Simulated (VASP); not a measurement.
Write the native input for VASP 6.6.1 that does the following.

```yaml
Task: single point
Functional: LDA
Potentials_or_basis: VASP PAW LDA potentials, release 64 (Os, Cl, Br)
Cutoff: 520 eV
k_mesh: 12 × 12 × 1
Occupations: fermi-dirac, width 0.02 eV
Spin: no spin polarisation
Dipole_correction: yes
Further_INCAR_settings: ALGO = Normal; EDIFF = 1e-06; NBANDS = 18
```

The structure of OsBrCl lies in POSCAR:

```
OsBrCl
1.0
    3.6722865815      0.0000000000      0.0000000000
   -1.8361432907      3.1802934696      0.0000000000
    0.0000000000      0.0000000000     29.9062340536
Os Cl Br
1 1 1
Direct
    0.0000000000      0.0000000000      0.3019081735
    0.3333333333      0.6666666667      0.3399622812
    0.6666666667      0.3333333333      0.2609513433
```

One way to write it, as run:

INCAR

```
SYSTEM = OsBrCl
PREC = Accurate ; ENCUT = 520
EDIFF = 1E-6 ; ISMEAR = -1
SIGMA = 0.02 ; LREAL = .False.
LASPH = .True. ; NELM = 100
ALGO = Normal ; ISIF = 2
LWAVE = .False. ; LCHARG = .True.
LDIPOL = .True. ; IDIPOL = 3
DIPOL = 0.5 0.5 0.301 ; LELF = .True.
LVHAR = .True. ; LVACPOTAV = .True.
NBANDS = 18
```

KPOINTS

```
Automatic mesh
0
Gamma
  12 12 1
  0 0 0
```

Potentials or basis: VASP PAW LDA potentials, release 64 (Os, Cl, Br).

The run is started by

```bash
$ cat potpaw_LDA.64/Os/POTCAR potpaw_LDA.64/Cl/POTCAR potpaw_LDA.64/Br/POTCAR > POTCAR
$ mpirun -np 1 vasp_std > vasp.out
```

It gave:

```json
{"Largest force": "0.118 eV/Å", "Band gap on the k mesh": "1.21 eV (least direct gap 1.23 eV)"}
```

Caveat: spin-orbit coupling is left out, which moves the levels of the heavy elements.

Wall time 110 s on 1 thread of Intel(R) Xeon(R) 6975P-C (Granite Rapids), on a shared host, peak memory 0.42 GiB.
